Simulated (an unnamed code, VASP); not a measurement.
## Two plane-wave programs on EuO

Contents of INCAR:

```
SYSTEM = EuO
PREC = Accurate
ENCUT = 600
EDIFF = 1E-6
ISMEAR = 0
SIGMA = 0.05
LREAL = .False.
LASPH = .True.
NELM = 200
ALGO = Normal
ISIF = 2
LWAVE = .False.
LCHARG = .False.
ISPIN = 2
MAGMOM = 7.26 0
LORBIT = 11
LMAXMIX = 6
GGA = PE
NBANDS = 22
GGA_COMPAT = .False.
```

The input KPOINTS:

```
Automatic mesh
0
Gamma
  12 12 12
  0 0 0
```

Contents of POSCAR:

```
EuO
1.0
    0.0000000000      2.5635929804      2.5635929804
    2.5635929804      0.0000000000      2.5635929804
    2.5635929804      2.5635929804      0.0000000000
Eu O
1 1
Direct
    0.0000000000      0.0000000000      0.0000000000
    0.5000000000      0.5000000000      0.5000000000
```

Input for the unnamed code:

```yaml
crystal:
  lattice:
    - [0.0, 2.5635929804, 2.5635929804]
    - [2.5635929804, 0.0, 2.5635929804]
    - [2.5635929804, 2.5635929804, 0.0]
  atoms:
    - { symbol: Eu, position: [0.0, 0.0, 0.0], spin: 7.26 }
    - { symbol: O, position: [0.5, 0.5, 0.5] }
basis:
  ecutwfc: 420
  ecutrho_ratio: 4
kpoints:
  mp_grid: { grid: [12, 12, 12] }
hamiltonian:
  xc: pbe
scf:
  occupations: { method: gaussian, width: 0.05 }
output:
  forces: true
  stress: true
  eigenvalues: true
  populations: true
magnetization:
  spin_polarized: true
```

Alike in both runs: task single point; functional PBE; k mesh 12 × 12 × 12; occupations gaussian, width 0.05 eV; collinear spin.

|  | VASP | unnamed code |
| --- | --- | --- |
| version | VASP 6.6.1 | unnamed code |
| potentials or method | VASP PAW PBE potentials, release 64 (Eu, O) | scalar-relativistic, plane waves, PAW |
| plane-wave cutoff (eV) | 600 | 420 |
| valence electrons in the cell | 23 | 23 |

```tsv
	VASP	unnamed code	unnamed code less VASP
gap on the k mesh at the Fermi level (eV)	none	none	-
pressure (GPa)	-3.7	-3.4	+0.33
net moment per atom (μB)	3.48	3.49	+0.004
size of the moment on the site where the two differ most (μB)	6.59	6.61	+0.026
```

Site moments also hang on the region over which each program counts them. A gap of «none» marks a metal or a gap that the smearing closes. The unnamed code's warnings: given moment on shells.

Neither program's run includes spin-orbit coupling.

Run times:

- unnamed code: 47 s of wall time on 2 threads of an Intel Xeon at 2.5 GHz (Skylake/Cascade Lake), started by `dft run input.yaml --threads 2 --pin off --max-ram 5120MiB --backend cpu --events-out ev --progress --plain --runs-dir out`.

Each run was timed once on a shared host, so it is rough. A run may also have computed things that aren't shown. The unnamed code was a development build. These times show the scale of the cost.
